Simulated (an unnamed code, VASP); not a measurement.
**One calculation of GaN, two programs**

```xyz
16
Lattice="1.6092 -2.7872 0.0000 0.0000 0.0000 -5.2430 9.6553 5.5745 -2.1848" Properties=species:S:1:pos:R:3 pbc="T T T"
Ga    8.8507    3.2518   -0.0046
Ga    2.4138   -2.3227   -0.0046
Ga    4.0230    0.4645   -0.0046
Ga    5.6323    3.2518   -0.0046
Ga   10.4599    2.3227   -2.6261
Ga    2.4138   -0.4645   -2.6261
Ga    5.6323   -0.4645   -2.6261
Ga    7.2415    2.3227   -2.6261
N     8.8507    3.2518   -3.2723
N     2.4138   -2.3227   -3.2723
N     4.0230    0.4645   -3.2723
N     5.6323    3.2518   -3.2723
N    10.4599    2.3227   -0.6508
N     2.4138   -0.4645   -0.6508
N     5.6323   -0.4645   -0.6508
N     7.2415    2.3227   -0.6508
```

Alike in both runs: task single point; functional PBE; k mesh 8 × 5 × 3; occupations gaussian, width 0.05 eV; no spin polarisation.

|  | VASP | unnamed code |
| --- | --- | --- |
| version | VASP 6.6.1 | unnamed code |
| potentials or method | VASP PAW PBE potentials, release 64 (Ga_d, N), cutoff 520 eV | scalar-relativistic, plane waves, PAW |
| valence electrons in the cell | 144 | 144 |

|  | VASP | unnamed code | unnamed code less VASP |
| --- | --- | --- | --- |
| gap on the k mesh at the Fermi level (eV) | 0.20 | 0.20 | -0.002 |
| least direct gap on the mesh (eV) | 0.49 | 0.50 | +0.002 |
| pressure (GPa) | 8.4 | 8.0 | -0.41 |
| traceless stress, the component that is largest in VASP (GPa) | 5.37 | 4.99 | -0.377 |
| rms of the force components (eV/Å) | 2.165 | 2.056 | -0.1097 |

Atom by atom the forces differ by 0.114 eV/Å (rms over components). The functional is the same, so the differences come from potentials, cutoffs and numerics.

Run times:

- unnamed code: 67 s of wall time on 2 threads of an Arm Neoverse V1, started by `dft run input.yaml --threads 2 --pin off --max-ram 5120MiB --backend cpu --events-out ev --progress --plain --runs-dir out`.

Each time is that of a single run on a shared host, so it is rough. A run may also have computed things that aren't shown. The unnamed code was a development build.
